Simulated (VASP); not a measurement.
GaAs, 2 atoms in the cell. It takes space group R3m (No. 160, trigonal). The conventional cell has a = 4.007 Å, b = 4.007 Å, c = 9.923 Å, α = 90.00°, β = 90.00°, γ = 120.00°. Within 3.2 Å of Ga (site symmetry 3m) lie 4 As at 2.46 to 2.47 Å. As (site symmetry 3m) has 4 Ga at 2.46 to 2.47 Å within 3.2 Å.  This cell differs from its parent crystal: strain along [111] +1.1%.

| Quantity | Value |
| --- | --- |
| Program | VASP 6.6.1 |
| Task | single point |
| Functional | r2SCAN |
| Potentials or basis | VASP PAW PBE potentials, release 64 (Ga_d, As) |
| Cutoff | 550 eV |
| k mesh | 8 × 8 × 8 |
| Occupations | gaussian, width 0.01 eV |
| Spin | no spin polarisation |
| Dipole correction | no |
| Further INCAR settings | ALGO = Normal; EDIFF = 1e-06; NBANDS = 16 |

Potentials or basis: VASP PAW PBE potentials, release 64 (Ga_d, As).

The run is started by

```console
$ cat potpaw_PBE.64/Ga_d/POTCAR potpaw_PBE.64/As/POTCAR > POTCAR
$ cp INCAR.step1 INCAR
$ mpirun -np 1 vasp_std > vasp.out
$ cp INCAR.step2 INCAR
$ mpirun -np 1 vasp_std > vasp.out
```

Hardware: 1 thread of Intel(R) Xeon(R) Platinum 8259CL CPU @ 2.50GHz (Skylake/Cascade Lake), with other jobs on the host.

Question: Estimate the wall time of this run.

Answer: Wall time 120 s on 1 thread of Intel(R) Xeon(R) Platinum 8259CL CPU @ 2.50GHz (Skylake/Cascade Lake) (shared host), peak memory 0.22 GiB. Counts: k points 65.
